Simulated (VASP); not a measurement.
Input of a VASP 6.6.1 run:

File INCAR:

```
SYSTEM = CaO
PREC = Accurate
ENCUT = 600
EDIFF = 1E-7
ISMEAR = 0
SIGMA = 0.02
LREAL = .False.
LASPH = .True.
NELM = 120
ALGO = Normal
ISIF = 3
LWAVE = .False.
LCHARG = .False.
GGA = PE
IBRION = 2
NSW = 100
EDIFFG = -0.002
GGA_COMPAT = .False.
NELMIN = 4
```

Contents of KPOINTS:

```
Automatic mesh
0
Gamma
  8 8 8
  0 0 0
```

POSCAR

```
CaO
1.0
    0.0000000000      2.4065000000      2.4065000000
    2.4065000000      0.0000000000      2.4065000000
    2.4065000000      2.4065000000      0.0000000000
Ca O
1 1
Direct
    0.0000000000      0.0000000000      0.0000000000
    0.5000000000      0.5000000000      0.5000000000
```

Potentials or basis: VASP PAW PBE potentials, release 64 (Ca_sv, O).

Command:

```console
$ cat potpaw_PBE.64/Ca_sv/POTCAR potpaw_PBE.64/O/POTCAR > POTCAR
$ mpirun -np 1 vasp_std > vasp.out
```

Problem. What does it give for the relaxed cell?

Solution. a = 3.421 Å, b = 3.421 Å, c = 3.421 Å, α = 60.00°, β = 60.00°, γ = 60.00°.

Problem. What does it give for the space group after relaxing (to 0.1 Å)?

Solution. Fm-3m (No. 225).

Step by step:
| step | energy change (eV) | largest force (eV/Å) | pressure (GPa) | volume (Å³) |
| --- | --- | --- | --- | --- |
| 1 | 0.0000 | 0.0000 | 1.68 | 27.87 |
| 2 | -0.0019 | 0.0000 | -0.58 | 28.47 |
| 3 | -0.0022 | 0.0000 | 0.00 | 28.31 |

PBE usually gives volumes a little too large and moduli too small. Zero-point motion and thermal expansion aren't in these numbers.

Cost: the PBE cell relaxation behind this (2 atoms in its input) needed 28 s of wall time on one MPI rank of Intel Xeon 8481C. The host was shared with other jobs.
